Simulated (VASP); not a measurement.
FeSi: relaxation of the atoms with LDA

FeSi:

```
Fe Si
1.0
     4.32479    0.00000    0.00000
     0.00000    4.32479    0.00000
     0.00000    0.00000    4.32479
Fe Si
4 4
Direct
  0.13681 0.13681 0.13681
  0.36319 0.86319 0.63681
  0.63681 0.36319 0.86319
  0.86319 0.63681 0.36319
  0.84081 0.84081 0.84081
  0.65919 0.15919 0.34081
  0.34081 0.65919 0.15919
  0.15919 0.34081 0.65919
```

```json
{
  "Program": "VASP 6.6.1",
  "Task": "relaxation of the atoms",
  "Functional": "LDA",
  "Potentials or basis": "VASP PAW LDA potentials, release 64 (Fe, Si)",
  "Cutoff": "520 eV",
  "k mesh": "8 × 8 × 8",
  "Occupations": "gaussian, width 0.01 eV",
  "Spin": "no spin polarisation",
  "Dipole correction": "no",
  "Further INCAR settings": "ALGO = Normal; EDIFF = 1e-07; IBRION = 2; EDIFFG = -0.01; NSW = 50"
}
```

```
Energy gained by relaxing : 0.7 meV/atom
Ionic steps               : 3
Pressure after relaxing   : 9.1 GPa
Band gap on the k mesh    : 0.12 eV (least direct gap 0.15 eV)
```

The path:
```csv
step,energy change (eV),largest force (eV/Å),pressure (GPa)
1,0.0000,0.1871,9.64
2,-0.0051,0.0567,9.24
3,-0.0056,0.0012,9.08
```

Final structure:
```
CELL_PARAMETERS angstrom
4.32479 0.00000 0.00000
0.00000 4.32479 0.00000
0.00000 0.00000 4.32479
ATOMIC_POSITIONS crystal
Fe 0.13854 0.13854 0.13854
Fe 0.36146 0.86146 0.63854
Fe 0.63854 0.36146 0.86146
Fe 0.86146 0.63854 0.36146
Si 0.84149 0.84149 0.84149
Si 0.65851 0.15851 0.34149
Si 0.34149 0.65851 0.15851
Si 0.15851 0.34149 0.65851
```

Levels at points of the mesh, in eV from the valence-band top:
```
           k point  band 21  band 22  band 23  band 24  band 25  band 26  band 27  band 28
(0.00, 0.00, 0.00)    -0.31    -0.31    -0.06    -0.06     0.72     0.72     0.72     3.46
(0.50, 0.00, 0.00)    -0.43    -0.43    -0.01    -0.01     0.18     0.18     1.89     1.89
(0.50, 0.50, 0.00)    -1.14    -1.14    -0.40    -0.40     0.68     0.68     1.44     1.44
(0.50, 0.50, 0.50)    -0.75    -0.75    -0.75    -0.75     0.50     0.50     0.50     0.50
```

It took 4.7 min on 1 thread of Intel Xeon 8259CL, with other jobs on the host, peak memory 0.18 GiB.

A k mesh can miss the band edges. Spin polarisation is off, so any magnetic state and its effect on volume and gap are missing.
